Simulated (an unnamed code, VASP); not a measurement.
# Two plane-wave programs on BN

```
CELL_PARAMETERS angstrom
1.81235 -1.81235 0.00000
1.81235 0.00000 -1.81235
9.06174 6.34322 6.34322
ATOMIC_POSITIONS crystal
B 0.80210 0.80210 0.39580
B 0.21877 0.21877 0.22913
B 0.38543 0.38543 0.56247
B 0.55210 0.55210 0.89580
B 0.96877 0.96877 0.72913
B 0.63543 0.63543 0.06247
N 0.44793 0.44793 0.43747
N 0.86460 0.86460 0.27080
N 0.03127 0.03127 0.60413
N 0.19793 0.19793 0.93747
N 0.61460 0.61460 0.77080
N 0.28127 0.28127 0.10413
```

Alike in both runs: task single point; functional PBE; k mesh 10 × 10 × 2; occupations gaussian, width 0.05 eV; no spin polarisation.

```csv
,VASP,unnamed code
version,VASP 6.6.1,unnamed code
potentials or method,"VASP PAW PBE potentials, release 64 (B, N)","scalar-relativistic, plane waves, PAW"
plane-wave cutoff (eV),520,420
valence electrons in the cell,48,48
```

```csv
,VASP,unnamed code,unnamed code less VASP
gap on the k mesh at the Fermi level (eV),2.83,2.84,+0.003
least direct gap on the mesh (eV),3.97,3.97,+0.005
pressure (GPa),1.3,1.1,-0.22
"traceless stress, the component that is largest in VASP (GPa)",12.20,12.21,+0.010
rms of the force components (eV/Å),0.532,0.533,+0.0014
```

Atom by atom the forces differ by 0.003 eV/Å (rms over components).

Run times:

|  | VASP | unnamed code |
| --- | --- | --- |
| wall time | not given | 4 s |
| run on | 1 core | 2 threads |
| processor | Intel Xeon 6975P-C (Granite Rapids) | Intel Xeon Platinum 8488C (Sapphire Rapids) |
| launch command | `mpirun -np 1 vasp_std > vasp.out` | `dft run input.yaml --threads 2 --pin off --max-ram 5120MiB --backend cpu --events-out ev --progress --plain --runs-dir out` |

Each run was timed once on a host shared with other jobs, which can slow it. A run may also have computed things that aren't shown. The unnamed code was a development build.
